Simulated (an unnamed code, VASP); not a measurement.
**Zn: VASP beside the unnamed code**

```
Zn
1.0
     4.41325    0.00000    0.00000
    -2.20662    3.82198    0.00000
     0.00000    0.00000    2.70532
Zn
3
Direct
  0.00000 0.00000 0.00000
  0.33333 0.66667 0.50000
  0.66667 0.33333 0.50000
```

Alike in both runs: task relaxation of cell and atoms; functional r2SCAN; k mesh 8 × 8 × 12; occupations fermi-dirac, width 0.1 eV; no spin polarisation.

|  | VASP | unnamed code |
| --- | --- | --- |
| version | VASP 6.6.1 | unnamed code |
| potentials or method | VASP PAW PBE potentials, release 64 (Zn) | plane waves (500 eV) with PAW, scalar-relativistic |
| plane-wave cutoff (eV) | 600 | 500 |
| valence electrons in the cell | 36 | 36 |

```tsv
	VASP	unnamed code	unnamed code less VASP
relaxed volume (Å³/atom)	14.68	14.65	-0.034
relaxed length of the cell vector where the two differ most in proportion (Å)	4.360	4.353	-0.0070
```

VASP's potentials were made for PBE, not for r2SCAN.

How long it took:

- unnamed code: 82 s of wall time on 1 thread of an Intel Xeon Platinum 8259CL (Skylake/Cascade Lake), started by `dft run input.yaml --threads 1 --pin off --max-ram 3584MiB --backend cpu --events-out ev --progress --plain --runs-dir out`.

Each time is that of a single run on a host shared with other jobs, which can slow it. The unnamed code's time covers its whole relaxation, of 6 steps. The unnamed code was a development build. These times show the scale of the cost.
